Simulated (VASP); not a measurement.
Wanted: the native input for a VASP 6.6.1 run.

- Task: single point
- Functional: LDA
- Potentials or basis: VASP PAW LDA potentials, release 64 (Mg, S)
- Cutoff: 600 eV
- k mesh: 6 × 6 × 6
- Occupations: gaussian, width 0.01 eV
- Spin: no spin polarisation
- Dipole correction: no
- Further INCAR settings: ALGO = Normal; EDIFF = 1e-06; NBANDS = 11

The structure of MgS lies in POSCAR:

```
MgS
1.0
    0.0000000000      2.5392929386      2.5785876537
    2.5392929386      0.0000000000      2.5785876537
    2.5392929386      2.5392929386      0.0000000000
Mg S
1 1
Direct
    0.0000000000      0.0000000000      0.0000000000
    0.5000000000      0.5000000000      0.5000000000
```

These files were run (other wordings do the same):

INCAR

```
ALGO = Normal
EDIFF = 1E-6
ENCUT = 600
GGA = CA
GGA_COMPAT = False
ISIF = 2
ISMEAR = 0
LASPH = True
LCHARG = False
LREAL = False
LWAVE = False
NBANDS = 11
NELM = 120
PREC = Accurate
SIGMA = 0.01
```

KPOINTS

```
k-points
0
Gamma
  6 6 6
```

Potentials or basis: VASP PAW LDA potentials, release 64 (Mg, S).

Command:

```sh
$ cat potpaw_LDA.64/Mg/POTCAR potpaw_LDA.64/S/POTCAR > POTCAR
$ mpirun -np 1 vasp_std > vasp.out
```

It gave:

- Pressure: 0.7 GPa
- Band gap on the k mesh: 2.60 eV (least direct gap 3.91 eV)

It took 27 s on 1 thread of Intel(R) Xeon(R) Processor (Emerald Rapids), with other jobs on the host, peak memory 0.15 GiB.
